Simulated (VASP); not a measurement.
# BaTiO3 (P4mm) in VASP: notebook

The runs below take BaTiO3 through single point, relaxation of cell and atoms, with PBEsol.

Everything below comes from runs of VASP 6.6.1. Logs are shortened: lines on timing, memory, paths and dates and some standing lists are left out, and cuts for length are marked.

**1. The cell of the first run**

It takes space group P4mm (No. 99, tetragonal). The conventional cell has a = 3.956 Å, b = 3.956 Å, c = 4.043 Å, α = 90.00°, β = 90.00°, γ = 90.00°. Within 3.7 Å of Ba (site symmetry 4mm) lie 12 O at 2.77 to 2.88 Å and 8 Ti at 3.42 to 3.49 Å. Ti (site symmetry 4mm) has 6 O at 1.84 to 2.20 Å within 2.4 Å. Within 2.4 Å of O (site symmetry 4mm) lie 2 Ti at 1.84 to 2.20 Å. Within 2.6 Å of O (site symmetry 2mm) lie 2 Ti at 1.98 Å.

**2. Single point, PBEsol**

File INCAR:

```
SYSTEM = BaTiO3
PREC = Accurate
ENCUT = 600
EDIFF = 1E-6
ISMEAR = 0
SIGMA = 0.01
LREAL = .FALSE.
LASPH = .TRUE.
NELM = 120
ALGO = Normal
ISIF = 2
LWAVE = .FALSE.
LCHARG = .TRUE.
GGA = PS
LELF = .TRUE.
LVHAR = .TRUE.
NBANDS = 28
GGA_COMPAT = .FALSE.
```

File KPOINTS:

```
regular mesh
0
G
  8 8 8
  0 0 0
```

File POSCAR:

```
BaTiO3
1.0
    3.9555960869      0.0000000000      0.0000000000
    0.0000000000      3.9555960869      0.0000000000
    0.0000000000      0.0000000000      4.0433633009
Ba Ti O
1 1 3
Direct
    0.0000000000      0.0000000000     -0.0018810854
    0.5000000000      0.5000000000      0.4829335382
    0.5000000000      0.5000000000      0.0277553149
    0.5000000000      0.0000000000      0.5170961161
    0.0000000000      0.5000000000      0.5170961161
```

Potentials or basis: VASP PAW PBE potentials, release 64 (Ba_sv, Ti_sv, O).

Command:

```
$ cat potpaw_PBE.64/Ba_sv/POTCAR potpaw_PBE.64/Ti_sv/POTCAR potpaw_PBE.64/O/POTCAR > POTCAR
$ mpirun -np 1 vasp_std > vasp.out
```

OUTCAR:

```text
SYSTEM = BaTiO3
   PREC = Accurate
   ENCUT = 600
   EDIFF = 1E-6
   ISMEAR = 0
   LREAL = .FALSE.
   LASPH = .TRUE.
   NELM = 120
   ISIF = 2
   GGA = PS

 ion  position               nearest neighbor table
   1  0.000  0.000  0.998-   4 2.77   5 2.77   5 2.77   4 2.77   3 2.80   3 2.80   3 2.80   3 2.80
                             4 2.88   5 2.88   5 2.88   4 2.88   2 3.42   2 3.42   2 3.42   2 3.42
   2  0.500  0.500  0.483-   3 1.84   4 1.98   5 1.98   4 1.98   5 1.98   3 2.20   1 3.42   1 3.42
                             1 3.42   1 3.42   1 3.49   1 3.49   1 3.49   1 3.49
   3  0.500  0.500  0.028-   2 1.84   2 2.20   1 2.80   1 2.80   1 2.80   1 2.80
   4  0.500  0.000  0.517-   2 1.98   2 1.98   1 2.77   1 2.77   1 2.88   1 2.88
   5  0.000  0.500  0.517-   2 1.98   2 1.98   1 2.77   1 2.77   1 2.88   1 2.88

  LATTYP: Found a simple tetragonal cell.
 ALAT       =     3.9555960869
 C/A-ratio  =     1.0221881133

  Lattice vectors:

 A1 = (   3.9555960869,   0.0000000000,   0.0000000000)
 A2 = (   0.0000000000,   3.9555960869,   0.0000000000)
 A3 = (   0.0000000000,   0.0000000000,   4.0433633009)

Analysis of symmetry for initial positions (statically):
=====================================================================
 Subroutine PRICEL returns:
 Original cell was already a primitive cell.

 Routine SETGRP: Setting up the symmetry group for a
 simple tetragonal supercell.

 Subroutine GETGRP returns: Found  8 space group operations
 (whereof  8 operations were pure point group operations)
 out of a pool of 16 trial point group operations.

The static configuration has the point symmetry C_4v.

Analysis of symmetry for dynamics (positions and initial velocities):
=====================================================================
 Subroutine PRICEL returns:
 Original cell was already a primitive cell.

 Routine SETGRP: Setting up the symmetry group for a
 simple tetragonal supercell.

 Subroutine GETGRP returns: Found  8 space group operations
 (whereof  8 operations were pure point group operations)
 out of a pool of 16 trial point group operations.

The dynamic configuration has the point symmetry C_4v.

 Subroutine INISYM returns: Found  8 space group operations
 (whereof  8 operations are pure point group operations),
 and found     1 'primitive' translations

----------------------------------------------------------------------------------------

                                     Primitive cell

  volume of cell :      63.2655

  direct lattice vectors                    reciprocal lattice vectors
     3.955596087  0.000000000  0.000000000     0.252806398  0.000000000  0.000000000
     0.000000000  3.955596087  0.000000000     0.000000000  0.252806398  0.000000000
     0.000000000  0.000000000  4.043363301     0.000000000  0.000000000  0.247318859

  length of vectors
     3.955596087  3.955596087  4.043363301     0.252806398  0.252806398  0.247318859

  position of ions in fractional coordinates (direct lattice)
     0.000000000  0.000000000  0.998118915
     0.500000000  0.500000000  0.482933538
     0.500000000  0.500000000  0.027755315
     0.500000000  0.000000000  0.517096116
     0.000000000  0.500000000  0.517096116

  ion indices of the primitive-cell ions
   primitive index   ion index
                 1           1
                 2           2
                 3           3
                 4           4
                 5           5

----------------------------------------------------------------------------------------

 KPOINTS: regular mesh

Automatic generation of k-mesh.
 Grid dimensions read from file:
 generate k-points for:    8    8    8

 Generating k-lattice:

  Cartesian coordinates                     Fractional coordinates (reciprocal lattice)
     0.031600800  0.000000000  0.000000000     0.125000000  0.000000000  0.000000000
     0.000000000  0.031600800  0.000000000     0.000000000  0.125000000  0.000000000
     0.000000000  0.000000000  0.030914857     0.000000000  0.000000000  0.125000000

  Length of vectors
     0.031600800  0.031600800  0.030914857

  Shift w.r.t. Gamma in fractional coordinates (k-lattice)
     0.000000000  0.000000000  0.000000000

 Subroutine IBZKPT returns following result:
 ===========================================

 Found     75 irreducible k-points:

 Following reciprocal coordinates:
            Coordinates               Weight
  0.000000  0.000000  0.000000      1.000000
  0.125000  0.000000  0.000000      4.000000
  0.250000  0.000000  0.000000      4.000000
  0.375000  0.000000  0.000000      4.000000
  0.500000  0.000000  0.000000      2.000000
  0.125000  0.125000  0.000000      4.000000
[... 16 lines left out ...]
  0.375000  0.125000  0.125000     16.000000
  0.500000  0.125000  0.125000      8.000000
 [... further k-points ...]
   k-points           NKPTS =     75   k-points in BZ     NKDIM =     75   number of bands    NBANDS=     28
   number of dos      NEDOS =    301   number of ions     NIONS =      5
   total plane-waves  NPLWV =  32768
   dimension x,y,z NGX =    32 NGY =   32 NGZ =   32
   dimension x,y,z NGXF=    64 NGYF=   64 NGZF=   64
   ions per type =               1   1   3
   NGX,Y,Z   is equivalent  to a cutoff of  13.45, 13.45, 13.16 a.u.
   NGXF,Y,Z  is equivalent  to a cutoff of  26.90, 26.90, 26.31 a.u.
 SYSTEM =  BaTiO3
   PREC   = accura    normal or accurate (medium, high low for compatibility)
   ISTART =      0    job   : 0-new  1-cont  2-samecut
   ICHARG =      2    charge: 1-file 2-atom 10-const
   ISPIN  =      1    spin polarized calculation?
   LNONCOLLINEAR =      F non collinear calculations
   LSORBIT =      F    spin-orbit coupling
   LASPH  =      T    aspherical Exc in radial PAW
   ENCUT  =  600.0 eV  44.10 Ry    6.64 a.u.   7.90  7.90  8.08*2*pi/ulx,y,z
   NELM   =    120;   NELMIN=  2; NELMDL= -5     # of ELM steps
   EDIFF  = 0.1E-05   stopping-criterion for ELM
   LREAL  =      F    real-space projection
   EDIFFG = 0.1E-04   stopping-criterion for IOM
   NSW    =      0    number of steps for IOM
   IBRION =     -1    ionic relax: 0-MD 1-quasi-New 2-CG
   NFREE  =      0    steps in history (QN), initial steepest desc. (CG)
   ISIF   =      2    stress and relaxation
   ISYM   =      2    0-nonsym 1-usesym 2-fastsym
   POTIM  = 0.5000    time-step for ionic-motion
   TEBEG  =    0.0;   TEEND  =   0.0 temperature during run
   PSTRESS=    0.0 pullay stress
   NELECT =      40.0000    total number of electrons
   NUPDOWN=      -1.0000    fix difference up-down
   EMIN   =  10.00;   EMAX   =-10.00  energy-range for DOS
   EFERMI =   0.00;   METHOD = LEGACY
   ISMEAR =     0;   SIGMA  =   0.01  broadening in eV -4-tet -1-fermi 0-gaus
   EFERMI_NEDOS =   21; number of points for ismear=-14 and -15
   IALGO  =     38    algorithm
   IMIX   =      4    mixing-type and parameters
     AMIX     =   0.40;   BMIX     =  1.00
     AMIX_MAG =   1.60;   BMIX_MAG =  1.00
  volume/ion in A,a.u.               =      12.65        85.39
  Fermi-wavevector in a.u.,A,eV,Ry     =   1.405096  2.655246 26.861905  1.974294
  Thomas-Fermi vector in A             =   2.527591
   LORBIT       =      0    0 simple, 1 ext, 2 COOP (PROOUT), +10 PAW based schemes
   GGA     = PS    functional components
   LHFCALC =     F    Hartree Fock is set to
   AEXX    =    0.0000 exact exchange contribution
   IVDW    =     0    specifies the selected vdW correction
   LEPSILON=     F    determine dielectric tensor
   LRPA    =     F    only Hartree local field effects (RPA)
 non-spin polarized calculation
 Gauss-broadening in eV      SIGMA  =   0.01
  energy-cutoff  :      600.00
  volume of cell :       63.27
 maximum number of plane-waves:      2136
 NGX is ok and might be reduce to    32

 number of electron      39.9999990 magnetization

 Free energy of the ion-electron system (eV)
  ---------------------------------------------------
  ext. energy  EPLUGINS =         0.00000000
  ---------------------------------------------------
  free energy    TOTEN  =       -42.00256655 eV

  energy without entropy =      -42.00256655  energy(sigma->0) =      -42.00256655

 E-fermi :   4.0098     XC(G=0): -11.5773

 val. band max:        3.8931874674   @ k =   0.5000   0.5000   0.5000
 cond. band min:       5.6756030776   @ k =   0.0000   0.0000   0.0000
 fundamental gap:      1.7824156102
 Fermi energy:         4.0097692111

 k-point     1 :       0.0000    0.0000    0.0000
  band No.  band energies     occupation
      1     -52.3452      2.00000
      2     -28.7530      2.00000
      3     -28.6807      2.00000
      4     -28.6807      2.00000
      5     -20.9621      2.00000
      6     -13.0495      2.00000
[... 20 lines left out ...]
     27       8.8476      0.00000
     28      11.0843      0.00000

 k-point     2 :       0.1250    0.0000    0.0000
  band No.  band energies     occupation
      1     -52.3450      2.00000
      2     -28.7526      2.00000
      3     -28.6900      2.00000
      4     -28.6803      2.00000
      5     -20.9422      2.00000
      6     -13.0615      2.00000
[... 20 lines left out ...]
     27       9.1627      0.00000
     28      11.4716      0.00000

 k-point     3 :       0.2500    0.0000    0.0000
  band No.  band energies     occupation
      1     -52.3445      2.00000
      2     -28.7517      2.00000
      3     -28.7124      2.00000
      4     -28.6795      2.00000
      5     -20.8935      2.00000
      6     -13.1426      2.00000
[... 20 lines left out ...]
     27       9.9510      0.00000
     28      12.1621      0.00000

 k-point     4 :       0.3750    0.0000    0.0000
  band No.  band energies     occupation
      1     -52.3440      2.00000
      2     -28.7508      2.00000
      3     -28.7347      2.00000
      4     -28.6786      2.00000
      5     -20.8436      2.00000
      6     -13.2666      2.00000
[... 20 lines left out ...]
     27      10.9143      0.00000
     28      12.0352      0.00000

 k-point     5 :       0.5000    0.0000    0.0000
  band No.  band energies     occupation
      1     -52.3439      2.00000
      2     -28.7504      2.00000
      3     -28.7439      2.00000
      4     -28.6782      2.00000
      5     -20.8226      2.00000
      6     -13.3241      2.00000
[... 20 lines left out ...]
     27      11.4094      0.00000
     28      11.9836      0.00000

 k-point     6 :       0.1250    0.1250    0.0000
  band No.  band energies     occupation
      1     -52.3448      2.00000
      2     -28.7523      2.00000
      3     -28.6899      2.00000
      4     -28.6894      2.00000
      5     -20.9234      2.00000
      6     -13.0585      2.00000
[... 463 lines left out ...]
      5     -20.9080      2.00000
      6     -13.0413      2.00000
[... 20 lines left out ...]
     27       9.6940      0.00000
     28      11.7562      0.00000

 k-point    22 :       0.2500    0.1250    0.1250
  band No.  band energies     occupation
      1     -52.3442      2.00000
      2     -28.7585      2.00000
      3     -28.7116      2.00000
      4     -28.6884      2.00000
      5     -20.8639      2.00000
      6     -13.0584      2.00000
[... 20 lines left out ...]
     27      10.3876      0.00000
     28      12.1049      0.00000

 k-point    23 :       0.3750    0.1250    0.1250
  band No.  band energies     occupation
      1     -52.3437      2.00000
      2     -28.7575      2.00000
      3     -28.7336      2.00000
      4     -28.6874      2.00000
      5     -20.8189      2.00000
      6     -13.1334      2.00000
[... 20 lines left out ...]
     27      11.3197      0.00000
     28      12.4538      0.00000

 k-point    24 :       0.5000    0.1250    0.1250
  band No.  band energies     occupation
      1     -52.3435      2.00000
      2     -28.7571      2.00000
      3     -28.7428      2.00000
      4     -28.6870      2.00000
      5     -20.7999      2.00000
      6     -13.1746      2.00000
[... 20 lines left out ...]
     27      11.7285      0.00000
     28      12.5985      0.00000

 [... further k-points ...]

------------------------ aborting loop because EDIFF is reached ----------------------------------------

  FORCE on cell =-STRESS in cart. coord.  units (eV):
  Direction    XX          YY          ZZ          XY          YZ          ZX
  --------------------------------------------------------------------------------------
  -------------------------------------------------------------------------------------
  Total        0.7057590      0.7057590      0.7266432      0.0000000      0.0000000      0.0000000
  in kB       17.8731207     17.8731207     18.4020060      0.0000000      0.0000000      0.0000000
  external PRESSURE =      18.0494158 kB  Pullay stress =       0.0000000 kB

 VOLUME and BASIS-vectors are now :
 -----------------------------------------------------------------------------
  energy-cutoff  :      600.00
  volume of cell :       63.27
      direct lattice vectors                 reciprocal lattice vectors
     3.955596087  0.000000000  0.000000000     0.252806398  0.000000000  0.000000000
     0.000000000  3.955596087  0.000000000     0.000000000  0.252806398  0.000000000
     0.000000000  0.000000000  4.043363301     0.000000000  0.000000000  0.247318859

 POSITION                                       TOTAL-FORCE (eV/Angst)
 -----------------------------------------------------------------------------------
      0.00000      0.00000      4.03576         0.000000      0.000000      0.034636
      1.97780      1.97780      1.95268        -0.000000     -0.000000      0.049688
      1.97780      1.97780      0.11222         0.000000     -0.000000     -0.048922
      1.97780      0.00000      2.09081         0.000000      0.000000     -0.017701
      0.00000      1.97780      2.09081         0.000000      0.000000     -0.017701
 -----------------------------------------------------------------------------------
    total drift:                                0.000000     -0.000000     -0.000100

  FREE ENERGIE OF THE ION-ELECTRON SYSTEM (eV)
  ---------------------------------------------------
  free  energy   TOTEN  =       -42.0025665455 eV

  energy  without entropy=      -42.0025665455  energy(sigma->0) =      -42.00256655
```

Run time: 3 min. Hardware: 1 thread of Oxide Virtual Turin-like, shared host; peak memory 0.26 GiB.

What came out:

| Item | Value |
| --- | --- |
| Free energy | -42.0026 eV |
| Pressure | 1.8 GPa |
| Largest force | 0.050 eV/Å |
| Band gap on the k mesh | 1.78 eV (least direct gap 2.19 eV) |

Forces in eV/Å, atoms in the order of the input:
```
Ba   0.000  0.000  0.035
Ti   0.000  0.000  0.050
O    0.000  0.000 -0.049
O    0.000  0.000 -0.018
O    0.000  0.000 -0.018
```

Caveat: the PAW data sets were made with another functional, which shifts forces and pressure a little; spin-orbit coupling is left out, which moves the levels of the heavy elements.

**3. Relaxation of cell and atoms, PBEsol**

This run uses another cell than the first one, of 12.86 Å³/atom.

File INCAR:

```
ALGO = Normal ; EDIFF = 1E-7
EDIFFG = -0.01 ; ENCUT = 600
GGA = PS ; GGA_COMPAT = F
IBRION = 2 ; ISIF = 3
ISMEAR = 0 ; LASPH = T
LCHARG = F ; LREAL = F
LWAVE = F ; NELM = 120
NELMIN = 4 ; NSW = 80
PREC = Accurate ; SIGMA = 0.01
```

File KPOINTS:

```
k-points
0
Gamma
  8 8 8
```

File POSCAR:

```
BaTiO3
1.0
    3.9998000000      0.0000000000      0.0000000000
    0.0000000000      3.9998000000      0.0000000000
    0.0000000000      0.0000000000      4.0180000000
Ba Ti O
1 1 3
Direct
    0.0000000000      0.0000000000      0.0000000000
    0.5000000000      0.5000000000      0.4900000000
    0.5000000000      0.5000000000      0.0190000000
    0.5000000000      0.0000000000      0.5170000000
    0.0000000000      0.5000000000      0.5170000000
```

Potentials or basis: VASP PAW PBE potentials, release 64 (Ba_sv, Ti_sv, O).

Command:

```
$ cat potpaw_PBE.64/Ba_sv/POTCAR potpaw_PBE.64/Ti_sv/POTCAR potpaw_PBE.64/O/POTCAR > POTCAR
$ mpirun -np 1 vasp_std > vasp.out
```

Run time: 23 min. Hardware: 1 thread of Oxide Virtual Turin-like, shared host; peak memory 0.27 GiB.

Results (log left out):

| Item | Value |
| --- | --- |
| Free energy | -42.0083 eV |
| Relaxed volume | 12.79 Å³/atom |
| Relaxed cell | a = 3.967 Å, b = 3.967 Å, c = 4.065 Å, α = 90.00°, β = 90.00°, γ = 90.00° |
| Space group after relaxing (to 0.1 Å) | P4mm (No. 99) |
| Energy gained by relaxing | 3.0 meV/atom |
| Ionic steps | 12 |
| Pressure after relaxing | 0.0 GPa |
| Largest force after relaxing | 0.007 eV/Å |
| Band gap on the k mesh | 1.76 eV (least direct gap 2.19 eV) |

Forces on the atoms (eV/Å):
```
Ba   0.000  0.000 -0.005
Ti   0.000  0.000 -0.002
O    0.000  0.000  0.007
O    0.000  0.000  0.000
O    0.000  0.000  0.000
```

Step by step:
| step | energy change (eV) | largest force (eV/Å) | pressure (GPa) | volume (Å³) |
| --- | --- | --- | --- | --- |
| 1 | 0.0000 | 0.3260 | -2.15 | 64.28 |
| 2 | -0.0031 | 0.0390 | 2.66 | 62.69 |
| 3 | -0.0086 | 0.1431 | 0.45 | 63.38 |
| 4 | -0.0112 | 0.0847 | 0.31 | 63.51 |
| 5 | -0.0127 | 0.0947 | 0.11 | 63.72 |
| 6 | -0.0137 | 0.0549 | -0.13 | 63.87 |
| 7 | -0.0141 | 0.0682 | -0.40 | 64.05 |
| 8 | -0.0145 | 0.0606 | 0.11 | 63.91 |
| 9 | -0.0145 | 0.0609 | 0.10 | 63.92 |
| 10 | -0.0147 | 0.0377 | 0.06 | 63.93 |
| 11 | -0.0148 | 0.0289 | 0.02 | 63.95 |
| 12 | -0.0149 | 0.0069 | 0.01 | 63.97 |

Final structure:
```
CELL_PARAMETERS angstrom
3.96677 0.00000 0.00000
0.00000 3.96677 0.00000
0.00000 0.00000 4.06542
ATOMIC_POSITIONS crystal
Ba 0.00000 0.00000 0.99871
Ti 0.50000 0.50000 0.48200
O 0.50000 0.50000 0.02893
O 0.50000 0.00000 0.51668
O 0.00000 0.50000 0.51668
```

Levels at points of the mesh, in eV from the valence-band top:
| k point | band 17 | band 18 | band 19 | band 20 | band 21 | band 22 | band 23 | band 24 |
| --- | --- | --- | --- | --- | --- | --- | --- | --- |
| (0.00, 0.00, 0.00) | -1.26 | -0.54 | -0.43 | -0.43 | 1.76 | 2.16 | 2.16 | 4.15 |
| (0.50, 0.00, 0.00) | -1.96 | -1.77 | -1.23 | -1.05 | 2.29 | 3.56 | 3.63 | 4.19 |
| (0.50, 0.50, 0.00) | -1.89 | -1.05 | -1.05 | -0.08 | 3.65 | 3.65 | 4.02 | 4.59 |
| (0.00, 0.00, 0.50) | -2.07 | -2.07 | -0.74 | -0.74 | 1.92 | 3.57 | 3.57 | 4.14 |
| (0.50, 0.00, 0.50) | -1.80 | -1.02 | -0.98 | -0.32 | 3.58 | 3.60 | 3.93 | 4.97 |
| (0.50, 0.50, 0.50) | -2.53 | -0.24 | -0.24 | 0.00 | 4.20 | 4.20 | 4.25 | 6.33 |

Caveat: the PAW data sets were made with another functional, which shifts forces and pressure a little; spin-orbit coupling is left out, which moves the levels of the heavy elements.
